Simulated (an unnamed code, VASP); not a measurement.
## AsPb in VASP and in the unnamed code

```
Pb As
1.0
     0.00000    3.15666    3.15666
     3.15666    0.00000    3.15666
     3.15666    3.15666    0.00000
Pb As
1 1
Direct
  0.00000 0.00000 0.00000
  0.25000 0.25000 0.25000
```

Alike in both runs: task single point; functional PBE; k mesh 9 × 9 × 9; no spin polarisation.

|  | VASP | unnamed code |
| --- | --- | --- |
| version | VASP 6.6.1 | unnamed code |
| potentials or method | VASP PAW PBE potentials, release 64 (Pb_d, As), cutoff 500 eV | PAW plane waves |
| occupations | fermi-dirac, width 0.1 eV | fermi-dirac |
| valence electrons in the cell | 19 | 29 |

```csv
,VASP,unnamed code,unnamed code less VASP
pressure (GPa),7.5,7.5,-0.02
```

VASP's potentials hold 19 valence electrons a cell and the unnamed code's 29, so a difference there can come from the potentials and not from the codes.

Spin-orbit coupling is off throughout.
